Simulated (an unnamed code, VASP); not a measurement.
# BaTiO3: VASP beside the unnamed code

INCAR

```
SYSTEM = BaTiO3
  PREC = Accurate
  ENCUT = 520
  EDIFF = 1E-7
  ISMEAR = 0
  SIGMA = 0.02
  LREAL = .FALSE.
  LASPH = .TRUE.
  NELM = 150
  ALGO = Normal
  ISIF = 2
  LWAVE = .FALSE.
  LCHARG = .FALSE.
  LMAXMIX = 4
  LDAU = .TRUE.
  LDAUTYPE = 2
  LDAUL = -1 2 -1
  LDAUU = 0 4 0
  LDAUJ = 0 0 0
  LDAUPRINT = 1
  GGA = PE
  NBANDS = 28
```

KPOINTS

```
Automatic mesh
0
G
  8 8 8
  0 0 0
```

POSCAR

```
BaTiO3
1.0
    4.0082194489      0.0000000000      0.0000000000
    0.0000000000      2.8732814687      2.8859184020
    0.0000000000     -2.8732814687      2.8859184020
Ba Ti O
1 1 3
Direct
    0.0000000000      0.0080771846      0.0080771846
    0.5000000000      0.5197092875      0.5197092875
    0.0000000000      0.4916268328      0.4916268328
    0.5000000000      0.4938075423      0.9829991528
    0.5000000000      0.9829991528      0.4938075423
```

Input for the unnamed code:

```yaml
crystal:
  lattice:
    - [4.0082194489, 0.0, 0.0]
    - [0.0, 2.8732814687, 2.885918402]
    - [0.0, -2.8732814687, 2.885918402]
  atoms:
    - { symbol: Ba, position: [0.0, 0.0080771846, 0.0080771846] }
    - { symbol: Ti, position: [0.5, 0.5197092875, 0.5197092875] }
    - { symbol: O, position: [0.0, 0.4916268328, 0.4916268328] }
    - { symbol: O, position: [0.5, 0.4938075423, 0.9829991528] }
    - { symbol: O, position: [0.5, 0.9829991528, 0.4938075423] }
basis:
  ecutwfc: 420
kpoints:
  mp_grid: { grid: [8, 8, 8] }
  band_path: { path: [VBM, CBM], npoints: 2 }
hamiltonian:
  xc: pbe
  hubbard: { sites: [{ species: Ti, l: d, u_eff: 4.0 }] }
scf:
  occupations: { method: gaussian, width: 0.02 }
output:
  forces: false
  stress: false
  eigenvalues: true
checkpoint:
  read: start.run
  write: ck
  compress: false
  write_wavefunctions: false
  write_every: 100000
```

Alike in both runs: task single point; functional PBE; k mesh 8 × 8 × 8; occupations gaussian, width 0.02 eV; no spin polarisation; Hubbard terms Ti d U = 4.0 eV.

```csv
,VASP,unnamed code
version,VASP 6.6.1,unnamed code
potentials or method,"VASP PAW PBE potentials, release 64 (Ba_sv, Ti_sv, O)","scalar-relativistic, plane waves, PAW"
plane-wave cutoff (eV),520,420
valence electrons in the cell,40,40
```

|  | VASP | unnamed code | unnamed code less VASP |
| --- | --- | --- | --- |
| gap on the k mesh at the Fermi level (eV) | 2.49 | 2.52 | +0.023 |
| least direct gap on the mesh (eV) | 2.92 | 2.93 | +0.011 |

The programs project onto different local orbitals, so the same U acts differently, and such runs can settle in different states.

Neither program's run includes spin-orbit coupling.

Run times:

- unnamed code: 51 s of wall time on 1 thread of an Intel Xeon at 2.7 GHz, started by `dft run input.yaml --threads 1 --pin off --max-ram 2560MiB --backend cpu --events-out ev --progress --plain --runs-dir out`.

Each run was timed once on a host shared with other jobs, which can slow it. A time includes anything else that the run computed. The unnamed code was a development build.
